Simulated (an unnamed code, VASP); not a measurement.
# Ti14Sn in VASP and in the unnamed code

INCAR

```
PREC = Accurate
ENCUT = 400
EDIFF = 1E-6
ISMEAR = 1
SIGMA = 0.1
LREAL = False
LASPH = True
NELM = 120
ALGO = Normal
ISIF = 2
LWAVE = False
LCHARG = False
GGA = PS
NBANDS = 104
GGA_COMPAT = False
```

KPOINTS

```
regular mesh
0
Gamma
  4 4 2
```

POSCAR

```
Ti14Sn
1.0
    5.8787149800      0.0000000600      0.0000000000
   -2.9393575400      5.0911164800      0.0000000000
    0.0000000000      0.0000000000      9.2970418700
Ti Sn
14 1
Direct
    0.1671125000      0.3305464600      0.1269487500
    0.3354810500      0.1620520400      0.8655541600
    0.1588062000      0.8355830900      0.1173172900
    0.3096918700      0.7109888900      0.3606304300
    0.1936453700      0.7823065900      0.6313780300
    0.3441524600      0.6568216800      0.8746093800
    0.6618102700      0.3391112200      0.1178306500
    0.7874681200      0.1888270900      0.3610670400
    0.7156857100      0.3046928000      0.6318464700
    0.8406438800      0.1538063000      0.8751114600
    0.6554284000      0.8425424200      0.1209416700
    0.8053222500      0.6935603400      0.3631422400
    0.6984815900      0.8002758800      0.6292961000
    0.8474972600      0.6504290700      0.8715260000
    0.2517642600      0.2465283500      0.4962235300
```

Input for the unnamed code:

```yaml
crystal:
  lattice:
    - [5.87871498, 6.0e-08, 0.0]
    - [-2.93935754, 5.09111648, 0.0]
    - [0.0, 0.0, 9.29704187]
  atoms:
    - { symbol: Ti, position: [0.1671125, 0.33054646, 0.12694875] }
    - { symbol: Sn, position: [0.25176426, 0.24652835, 0.49622353] }
    - { symbol: Ti, position: [0.33548105, 0.16205204, 0.86555416] }
    - { symbol: Ti, position: [0.1588062, 0.83558309, 0.11731729] }
    - { symbol: Ti, position: [0.30969187, 0.71098889, 0.36063043] }
    - { symbol: Ti, position: [0.19364537, 0.78230659, 0.63137803] }
    - { symbol: Ti, position: [0.34415246, 0.65682168, 0.87460938] }
    - { symbol: Ti, position: [0.66181027, 0.33911122, 0.11783065] }
    - { symbol: Ti, position: [0.78746812, 0.18882709, 0.36106704] }
    - { symbol: Ti, position: [0.71568571, 0.3046928, 0.63184647] }
    - { symbol: Ti, position: [0.84064388, 0.1538063, 0.87511146] }
    - { symbol: Ti, position: [0.6554284, 0.84254242, 0.12094167] }
    - { symbol: Ti, position: [0.80532225, 0.69356034, 0.36314224] }
    - { symbol: Ti, position: [0.69848159, 0.80027588, 0.6292961] }
    - { symbol: Ti, position: [0.84749726, 0.65042907, 0.871526] }
basis:
  ecutwfc: 420
  xc_grid: 2
hamiltonian:
  xc: pbesol
  pseudopotentials: { kind: paw, paw: { folder: soft_1 } }
kpoints:
  mp_grid: { grid: [4, 4, 2] }
scf:
  occupations: { method: methfessel_paxton, width: 0.1 }
  max_iter: 190
output:
  forces: true
  eigenvalues: true
checkpoint:
  write: "../q0.top.pbesol.run"
  compress: false
  write_wavefunctions: false
  write_every: 100000
```

Alike in both runs: task single point; functional PBEsol; k mesh 4 × 4 × 2; occupations methfessel-paxton of order 1, width 0.1 eV; no spin polarisation.

|  | VASP | unnamed code |
| --- | --- | --- |
| version | VASP 6.6.1 | unnamed code |
| potentials or method | VASP PAW PBE potentials, release 64 (Ti_sv, Sn_d), cutoff 400 eV | plane-wave PAW DFT |
| valence electrons in the cell | 182 | 182 |

|  | VASP | unnamed code | unnamed code less VASP |
| --- | --- | --- | --- |
| rms of the force components (eV/Å) | 0.024 | 0.022 | -0.0020 |

VASP's potentials were made for PBE, not for PBEsol, and the unnamed code warns of the same on its side. The functional is the same, so the differences come from potentials, cutoffs and numerics.

Run times:

|  | VASP | unnamed code |
| --- | --- | --- |
| wall time | not given | 4.8 s |
| run on | 1 core | 8 threads |
| processor | Intel Xeon 8259CL | Intel Xeon 6975P-C (Granite Rapids) |
| launch command | `mpirun -np 1 vasp_std > vasp.out` | `dft run input.yaml --threads 8 --pin off --max-ram 19783MiB --backend cpu --events-out ev --progress --plain --runs-dir out` |

Each run was timed once on a shared host, so it is rough. A run may also have computed things that aren't shown. The unnamed code was a development build.
